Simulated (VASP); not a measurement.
# ZrSnTe3 (Pm-3m) in VASP: a series of runs, part 2 of 2

VASP 6.6.1. Earlier steps stand in the parts before.

### 3 Single point, PBE

This run uses another cell than the first one, of 38.71 Å³/atom.

INCAR reads:

```
SYSTEM = ZrSnTe3
ALGO = Normal ; EDIFF = 1E-6
ENCUT = 500 ; GGA = PE
GGA_COMPAT = .False. ; ISIF = 2
ISMEAR = 0 ; LASPH = .True.
LCHARG = .True. ; LELF = .True.
LREAL = .False. ; LVHAR = .True.
LWAVE = .False. ; NBANDS = 30
NELM = 120 ; PREC = Accurate
SIGMA = 0.05
```

KPOINTS reads:

```
k-points
0
Gamma
  4 4 4
  0 0 0
```

POSCAR reads:

```
ZrSnTe3
1.0
    5.7844936449      0.0000000000      0.0000000000
    0.0000000000      5.7844936449      0.0000000000
    0.0000000000      0.0000000000      5.7844936449
Sn Zr Te
1 1 3
Direct
    0.0000000000      0.0000000000      0.0000000000
    0.5000000000      0.5000000000      0.5000000000
    0.5000000000      0.5000000000      0.0000000000
    0.5000000000      0.0000000000      0.5000000000
    0.0000000000      0.5000000000      0.5000000000
```

Potentials or basis: VASP PAW PBE potentials, release 64 (Sn_d, Zr_sv, Te).

Started as:

```sh
$ cat potpaw_PBE.64/Sn_d/POTCAR potpaw_PBE.64/Zr_sv/POTCAR potpaw_PBE.64/Te/POTCAR > POTCAR
$ mpirun -np 1 vasp_std > vasp.out
```

OUTCAR:

```text
SYSTEM = ZrSnTe3
   EDIFF = 1E-6
   ENCUT = 500
   GGA = PE
   ISIF = 2
   ISMEAR = 0
   LASPH = .True.
   LREAL = .False.
   NELM = 120
   PREC = Accurate

 ion  position               nearest neighbor table
   1  0.000  0.000  0.000-
   2  0.500  0.500  0.500-   3 2.89   4 2.89   5 2.89   3 2.89   4 2.89   5 2.89
   3  0.500  0.500  0.000-   2 2.89   2 2.89
   4  0.500  0.000  0.500-   2 2.89   2 2.89
   5  0.000  0.500  0.500-   2 2.89   2 2.89

  LATTYP: Found a simple cubic cell.
 ALAT       =     5.7844936449

  Lattice vectors:

 A1 = (   5.7844936449,   0.0000000000,   0.0000000000)
 A2 = (   0.0000000000,   5.7844936449,   0.0000000000)
 A3 = (   0.0000000000,   0.0000000000,   5.7844936449)

Analysis of symmetry for initial positions (statically):
=====================================================================
 Subroutine PRICEL returns:
 Original cell was already a primitive cell.

 Routine SETGRP: Setting up the symmetry group for a
 simple cubic supercell.

 Subroutine GETGRP returns: Found 48 space group operations
 (whereof 48 operations were pure point group operations)
 out of a pool of 48 trial point group operations.

The static configuration has the point symmetry O_h .

Analysis of symmetry for dynamics (positions and initial velocities):
=====================================================================
 Subroutine PRICEL returns:
 Original cell was already a primitive cell.

 Routine SETGRP: Setting up the symmetry group for a
 simple cubic supercell.

 Subroutine GETGRP returns: Found 48 space group operations
 (whereof 48 operations were pure point group operations)
 out of a pool of 48 trial point group operations.

The dynamic configuration has the point symmetry O_h .

[... 105 lines left out ...]
   EFERMI_NEDOS =   21; number of points for ismear=-14 and -15
   IALGO  =     38    algorithm
   IMIX   =      4    mixing-type and parameters
     AMIX     =   0.40;   BMIX     =  1.00
     AMIX_MAG =   1.60;   BMIX_MAG =  1.00
  volume/ion in A,a.u.               =      38.71       261.23
  Fermi-wavevector in a.u.,A,eV,Ry     =   0.999142  1.888104 13.582478  0.998284
  Thomas-Fermi vector in A             =   2.131412
   LORBIT       =      0    0 simple, 1 ext, 2 COOP (PROOUT), +10 PAW based schemes
   GGA     = PE    functional components
   LHFCALC =     F    Hartree Fock is set to
   AEXX    =    0.0000 exact exchange contribution
   IVDW    =     0    specifies the selected vdW correction
   LEPSILON=     F    determine dielectric tensor
   LRPA    =     F    only Hartree local field effects (RPA)
 non-spin polarized calculation
 Gauss-broadening in eV      SIGMA  =   0.05
  energy-cutoff  :      500.00
  volume of cell :      193.55
 maximum number of plane-waves:      4945
   NGX = 21   NGY = 21   NGZ = 21

 number of electron      43.9999984 magnetization

 Free energy of the ion-electron system (eV)
  ---------------------------------------------------
  ext. energy  EPLUGINS =         0.00000000
  ---------------------------------------------------
  free energy    TOTEN  =       -22.33468854 eV

  energy without entropy =      -22.32762044  energy(sigma->0) =      -22.33115449

 E-fermi :   4.3333     XC(G=0):  -8.5411

 val. band max:        4.2979107545   @ k =   0.2500   0.2500   0.2500
 cond. band min:       4.3500649778   @ k =   0.0000   0.0000   0.0000
 fundamental gap:      0.0521542234
 Fermi energy:         4.3332881648

 k-point     1 :       0.0000    0.0000    0.0000
  band No.  band energies     occupation
      1     -45.7344      2.00000
      2     -23.7334      2.00000
      3     -23.7334      2.00000
      4     -23.7334      2.00000
      5     -18.4011      2.00000
      6     -18.4011      2.00000
[... 319 lines left out ...]
     29       8.9052      0.00000
     30       8.9052      0.00000

------------------------ aborting loop because EDIFF is reached ----------------------------------------

  FORCE on cell =-STRESS in cart. coord.  units (eV):
  Direction    XX          YY          ZZ          XY          YZ          ZX
  --------------------------------------------------------------------------------------
  -------------------------------------------------------------------------------------
  Total       -4.2758152     -4.2758152     -4.2758152      0.0000000      0.0000000      0.0000000
  in kB      -35.3943110    -35.3943110    -35.3943110      0.0000000      0.0000000      0.0000000
  external PRESSURE =     -35.3943110 kB  Pullay stress =       0.0000000 kB

 VOLUME and BASIS-vectors are now :
 -----------------------------------------------------------------------------
  energy-cutoff  :      500.00
  volume of cell :      193.55
      direct lattice vectors                 reciprocal lattice vectors
     5.784493645  0.000000000  0.000000000     0.172875979  0.000000000  0.000000000
     0.000000000  5.784493645  0.000000000     0.000000000  0.172875979  0.000000000
     0.000000000  0.000000000  5.784493645     0.000000000  0.000000000  0.172875979

 POSITION                                       TOTAL-FORCE (eV/Angst)
 -----------------------------------------------------------------------------------
      0.00000      0.00000      0.00000         0.000000      0.000000      0.000000
      2.89225      2.89225      2.89225         0.000000      0.000000      0.000000
      2.89225      2.89225      0.00000         0.000000      0.000000      0.000000
      2.89225      0.00000      2.89225         0.000000      0.000000      0.000000
      0.00000      2.89225      2.89225         0.000000      0.000000      0.000000
 -----------------------------------------------------------------------------------
    total drift:                                0.000000     -0.000000     -0.000000

  FREE ENERGIE OF THE ION-ELECTRON SYSTEM (eV)
  ---------------------------------------------------
  free  energy   TOTEN  =       -22.3346885361 eV

  energy  without entropy=      -22.3276204416  energy(sigma->0) =      -22.33115449
```

OSZICAR:

```text
N       E                     dE             d eps       ncg     rms          rms(c)
DAV:   1     0.373931652462E+03    0.37393E+03   -0.18585E+04   600   0.135E+03
DAV:   2     0.233045484505E+02   -0.35063E+03   -0.33720E+03   632   0.349E+02
DAV:   3    -0.212425124569E+02   -0.44547E+02   -0.42574E+02   866   0.121E+02
DAV:   4    -0.246361732889E+02   -0.33937E+01   -0.33718E+01   948   0.260E+01
DAV:   5    -0.247947394153E+02   -0.15857E+00   -0.15833E+00   918   0.415E+00    0.111E+01
DAV:   6    -0.225515856436E+02    0.22432E+01   -0.51135E+00   676   0.104E+01    0.467E+00
DAV:   7    -0.224288240911E+02    0.12276E+00   -0.15846E+00   782   0.422E+00    0.322E+00
DAV:   8    -0.223387433989E+02    0.90081E-01   -0.12987E-01   682   0.215E+00    0.162E+00
DAV:   9    -0.223538231025E+02   -0.15080E-01   -0.13399E-01   808   0.162E+00    0.997E-01
DAV:  10    -0.223347010300E+02    0.19122E-01   -0.68518E-02   684   0.786E-01    0.390E-01
DAV:  11    -0.223346681520E+02    0.32878E-04   -0.38096E-03   706   0.285E-01    0.149E-01
DAV:  12    -0.223353421541E+02   -0.67400E-03   -0.85494E-04   782   0.127E-01    0.154E-01
DAV:  13    -0.223353094585E+02    0.32696E-04   -0.64952E-05   786   0.376E-02    0.145E-01
DAV:  14    -0.223346999818E+02    0.60948E-03   -0.47495E-04   668   0.105E-01    0.322E-02
DAV:  15    -0.223346932559E+02    0.67259E-05   -0.60795E-05   870   0.292E-02    0.204E-02
DAV:  16    -0.223346889964E+02    0.42596E-05   -0.44037E-06   728   0.762E-03    0.134E-02
DAV:  17    -0.223346885361E+02    0.46028E-06   -0.10295E-06   342   0.663E-03
   1 F= -.22334689E+02 E0= -.22331154E+02  d E =-.706809E-02
```

stdout:

```text
POSCAR found type information on POSCAR SnZrTe
 POSCAR found :  3 types and       5 ions
 scaLAPACK will be used
 LDA part: xc-table for (Slater+PW92), standard interpolation
 POSCAR, INCAR and KPOINTS ok, starting setup
 FFT: planning ... GRIDC
 FFT: planning ... GRID_SOFT
 FFT: planning ... GRID
 WAVECAR not read
 entering main loop
```

Wall time 62 s (1 thread of Intel Xeon Platinum 8559C (Emerald Rapids), shared host); peak memory 0.28 GiB.

Results:

| Quantity | Value |
| --- | --- |
| Free energy | -22.3347 eV |
| Pressure | -3.5 GPa |
| Band gap on the k mesh | zero (bands 22 and 23 overlap by 0.33 eV) |

Levels at points of the mesh, in eV from the Fermi level:
```tsv
k point	band 19	band 20	band 21	band 22	band 23	band 24	band 25	band 26
(0.00, 0.00, 0.00)	-0.88	-0.70	-0.70	-0.70	0.02	0.02	0.02	1.38
(0.50, 0.00, 0.00)	-1.36	-1.28	-0.49	-0.49	-0.04	0.05	0.68	0.68
(0.50, 0.50, 0.00)	-2.12	-2.12	-2.12	0.03	0.26	1.38	1.38	1.71
(0.50, 0.50, 0.50)	-3.16	0.29	0.29	0.29	0.74	0.74	0.74	2.80
```

Caveat: the cell stands under tension; spin-orbit coupling is left out, which moves the levels of the heavy elements.

### 4 Single point, PBE

This run uses another cell than the first one, of 40.25 Å³/atom.

INCAR reads:

```
SYSTEM = ZrSnTe3
PREC     = Accurate       ! precision mode
ENCUT    = 500            ! plane-wave cutoff, eV
EDIFF    = 1E-6           ! SCF threshold, eV
ISMEAR   = 0              ! smearing method
SIGMA    = 0.05           ! smearing width, eV
LREAL    = .False.        ! projectors in reciprocal space
LASPH    = .True.         ! aspherical terms in the spheres
NELM     = 120            ! most SCF steps
ALGO     = Normal         ! electronic algorithm
ISIF     = 2              ! what is computed and relaxed
LWAVE    = .False.        ! write WAVECAR
LCHARG   = .False.        ! write CHGCAR
GGA      = PE             ! functional
NBANDS   = 30             ! bands
GGA_COMPAT= .False.
```

KPOINTS reads:

```
Automatic mesh
0
Gamma
  4 4 4
  0 0 0
```

POSCAR, as its differences from that of step 3:

```diff
@@ -2,5 +2,5 @@
 1.0
-    5.7844936449      0.0000000000      0.0000000000
-    0.0000000000      5.7844936449      0.0000000000
-    0.0000000000      0.0000000000      5.7844936449
+    5.8600000000      0.0000000000      0.0000000000
+    0.0000000000      5.8600000000      0.0000000000
+    0.0000000000      0.0000000000      5.8600000000
 Sn Zr Te
```

Started as:

```sh
$ cat potpaw_PBE.64/Sn_d/POTCAR potpaw_PBE.64/Zr_sv/POTCAR potpaw_PBE.64/Te/POTCAR > POTCAR
$ mpirun -np 1 vasp_std > vasp.out
```

Wall time 57 s (1 thread of Intel Xeon Platinum 8559C (Emerald Rapids), shared host); peak memory 0.35 GiB.

Results (log left out):

```
Free energy            : -22.1399 eV
Pressure               : -4.6 GPa
Band gap on the k mesh : zero (bands 22 and 23 overlap by 0.28 eV)
```

Levels at points of the mesh, in eV from the Fermi level:
```tsv
k point	band 19	band 20	band 21	band 22	band 23	band 24	band 25	band 26
(0.00, 0.00, 0.00)	-0.86	-0.73	-0.73	-0.73	0.02	0.02	0.02	1.25
(0.50, 0.00, 0.00)	-1.36	-1.22	-0.52	-0.52	-0.04	0.05	0.63	0.63
(0.50, 0.50, 0.00)	-2.04	-2.04	-2.04	0.04	0.21	1.27	1.27	1.55
(0.50, 0.50, 0.50)	-3.09	0.23	0.23	0.23	0.68	0.68	0.68	2.61
```

Caveat: the cell stands under tension; spin-orbit coupling is left out, which moves the levels of the heavy elements.

### 5 Overview

```tsv
cell	gap on the mesh (eV)	pressure (GPa)
a = 5.602 Å, 5 atoms	none	0.1
a = 5.784 Å, 5 atoms	none	-3.5
a = 5.860 Å, 5 atoms	none	-4.6
```

Alike in all rows: task single point; level PBE; potentials or basis VASP PAW PBE potentials, release 64 (Sn_d, Zr_sv, Te); no spin polarisation; k mesh 4 × 4 × 4; cutoff (eV) 500; smearing gaussian 0.05 eV.

Caveats: spin-orbit coupling is left out, which moves the levels of the heavy elements; the cell stands under tension (at least some runs).

Total energies depend on the potentials used, so only differences within one code and one set of settings carry meaning.
